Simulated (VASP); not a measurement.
The system is TiSn3O8.

```
Ti Sn O
1.0
     3.37561   -3.38115    0.00000
     3.37561    3.38115    0.00000
     0.00000    0.00000    6.36068
Ti Sn O
1 3 8
Direct
  0.50000 0.50000 0.00000
  0.50000 0.50000 0.50000
  0.00000 0.00000 0.75468
  0.00000 0.00000 0.24532
  0.20305 0.20305 0.00000
  0.19378 0.19378 0.50000
  0.79695 0.79695 0.00000
  0.80622 0.80622 0.50000
  0.68963 0.31037 0.76164
  0.68963 0.31037 0.23836
  0.31037 0.68963 0.76164
  0.31037 0.68963 0.23836
```

Base run:

* Program: VASP 6.6.1
* Functional: PBE
* Potentials or basis: VASP PAW PBE potentials, release 64 (Ti_sv, Sn_d, O)
* Cutoff: 520 eV
* k mesh: 6 × 6 × 4
* Occupations: gaussian, width 0.02 eV
* Spin: no spin polarisation

Its results: band gap on the k mesh 1.73 eV (least direct gap 1.85 eV); pressure 0.6 GPa; largest force 0.034 eV/Å.

**Question.** The run is repeated on the same cell with these changes: functional from PBE to PBEsol; further incar settings from ALGO = Normal; EDIFF = 1e-07; NBANDS = 63 to ALGO = Normal; EDIFF = 1e-06; NBANDS = 63. What comes out?

**Answer.** Band gap on the k mesh 1.66 eV (least direct gap 1.76 eV); pressure -5.4 GPa; largest force 0.059 eV/Å.

Caveats: spin-orbit coupling is left out, which moves the levels of the heavy elements; the cell stands under tension (at least some runs); the PAW data sets were made with another functional, which shifts forces and pressure a little (at least some runs).

A k mesh can miss the band edges.

Wall time of the runs with 12 atoms in the input: PBE single point, 6.2 min; PBEsol single point, 7.5 min. They ran on one MPI rank of virtual AMD Turin. Launch command: `mpirun -np 1 vasp_std > vasp.out`. Each time covers all that its run computed. The hosts were shared, so the times are rough.
